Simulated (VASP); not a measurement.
# HfBiBr2: single point with PBE

Crystal: HfBiBr2.

```
CELL_PARAMETERS angstrom
5.54671 0.00000 0.00000
0.00000 5.54671 0.00000
0.00000 0.00000 6.91817
ATOMIC_POSITIONS crystal
Hf 0.00000 0.00000 0.00000
Hf 0.00000 0.00000 0.50000
Bi 0.50000 0.50000 0.25000
Bi 0.50000 0.50000 0.75000
Br 0.50000 0.00000 0.00000
Br 0.50000 0.00000 0.50000
Br 0.00000 0.50000 0.00000
Br 0.00000 0.50000 0.50000
```

```json
{"Program": "VASP 6.6.1", "Task": "single point", "Functional": "PBE", "Potentials or basis": "VASP PAW PBE potentials, release 64 (Hf_pv, Bi_d, Br)", "Cutoff": "500 eV", "k mesh": "4 × 4 × 4", "Occupations": "gaussian, width 0.2 eV", "Spin": "no spin polarisation", "Dipole correction": "no", "Further INCAR settings": "ALGO = Normal; EDIFF = 1e-06; NBANDS = 49"}
```

```json
{
 "Pressure": "-0.2 GPa",
 "Band gap on the k mesh": "zero (bands 39 and 40 overlap by 0.56 eV)"
}
```

Stress tensor (GPa, compression positive):
```
-0.36  0.00  0.00
 0.00 -0.36  0.00
 0.00  0.00  0.10
```

Levels at points of the mesh, in eV from the Fermi level:
```csv
k point,band 37,band 38,band 39,band 40,band 41,band 42
"(0.00, 0.00, 0.00)",-1.95,-1.95,-0.91,-0.27,0.37,0.37
"(0.50, 0.00, 0.00)",-1.06,-0.97,-0.79,0.52,0.54,0.67
"(0.50, 0.50, 0.00)",-1.58,-0.44,0.16,0.57,0.57,1.46
"(0.00, 0.00, 0.50)",-0.62,-0.62,-0.40,-0.40,-0.40,-0.40
"(0.50, 0.00, 0.50)",0.07,0.07,0.12,0.12,0.40,0.40
"(0.50, 0.50, 0.50)",-0.12,-0.12,-0.12,-0.12,0.13,0.13
```

Wall time 2.7 min on 1 thread of Intel Xeon 8481C (shared host), peak memory 0.37 GiB.

Caveat: spin-orbit coupling is left out, which moves the levels of the heavy elements.
